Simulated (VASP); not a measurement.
Input of a VASP 6.6.1 run:

File INCAR:

```
SYSTEM = NbTe2
ALGO = Normal
DIPOL = 0.5 0.5 0.500
EDIFF = 1E-6
ENCUT = 400
GGA = PE
GGA_COMPAT = .False.
IDIPOL = 3
ISIF = 2
ISMEAR = 0
IVDW = 12
LASPH = .True.
LCHARG = .True.
LDIPOL = .True.
LELF = .True.
LREAL = .False.
LVACPOTAV = .True.
LVHAR = .True.
LWAVE = .False.
NBANDS = 20
NELM = 120
NELMDL = -8
PREC = Accurate
SIGMA = 0.1
```

Contents of KPOINTS:

```
k-points
0
Gamma
  15 15 1
  0 0 0
```

Contents of POSCAR:

```
NbTe2
1.0
    3.4980000000      0.0000000000      0.0000000000
   -1.7490000000      3.0293568624      0.0000000000
    0.0000000000      0.0000000000     32.0000000000
Nb Te
1 2
Direct
    0.0000000000      0.0000000000      0.5000000000
    0.3333333333      0.6666666667      0.5606718750
    0.6666666667      0.3333333333      0.4393281250
```

Potentials or basis: VASP PAW PBE potentials, release 64 (Nb_sv, Te).

Launch:

```sh
$ cat potpaw_PBE.64/Nb_sv/POTCAR potpaw_PBE.64/Te/POTCAR > POTCAR
$ mpirun -np 1 vasp_std > vasp.out
```

Question: Estimate the largest force.

Answer: 0.244 eV/Å.

Question: Estimate the dispersion energy per atom.

Answer: -0.412 eV.

Question: What does it give for the band gap on the k mesh?

Answer: Zero (an odd number of electrons rules out a gap without spin polarisation).

Forces in eV/Å, atoms in the order of the input:
```
Nb   0.000  0.000  0.000
Te   0.000  0.000 -0.244
Te   0.000  0.000  0.244
```

Caveat: spin-orbit coupling is left out, which moves the levels of the heavy elements; an odd number of electrons without spin polarisation forces a metal; a magnetic or distorted state may lie lower.

The PBE+D3(BJ) single point behind this (3 atoms in its input) took 3.5 min of wall time on one MPI rank of Intel Xeon 8481C. The host was shared, so the time is rough.
